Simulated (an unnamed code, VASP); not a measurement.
## Two plane-wave programs on Na

```
CELL_PARAMETERS angstrom
3.50194 0.00000 0.00000
-1.75097 3.03277 0.00000
0.00000 0.00000 5.67314
ATOMIC_POSITIONS crystal
Na 0.33333 0.66667 0.25000
Na 0.66667 0.33333 0.75000
```

Alike in both runs: task relaxation of cell and atoms; functional PBE; k mesh 12 × 12 × 7; occupations fermi-dirac, width 0.08 eV; no spin polarisation.

|  | VASP | unnamed code |
| --- | --- | --- |
| version | VASP 6.6.1 | unnamed code |
| potentials or method | VASP PAW PBE potentials, release 64 (Na_pv) | PAW with the unnamed code's default frozen-core files, scalar-relativistic |
| plane-wave cutoff (eV) | 600 | 420 |
| valence electrons in the cell | 14 | 18 |

VASP gave:

- relaxed volume (Å³/atom): 37.17
- relaxed cell length with the largest relative difference (Å): 3.754

Problem. Which values does the unnamed code return?

Solution. Relaxed volume (Å³/atom): 37.06; relaxed cell length with the largest relative difference (Å): 3.749.

VASP's potentials hold 14 valence electrons a cell and the unnamed code's 18, so a difference there can come from the potentials and not from the codes.

Noted on VASP's run: the volume moved by over 15 %.

Cost of the runs:

- unnamed code: 21 s of wall time on 1 thread of an Arm Neoverse V1, started by `dft run input.yaml --threads 1 --pin off --max-ram 2048MiB --backend cpu --events-out ev --progress --plain --runs-dir out`.

Each time is that of a single run on a host shared with other jobs, which can slow it. The unnamed code's time covers its whole relaxation, of 8 steps. The unnamed code was a development build. These times show the scale of the cost.
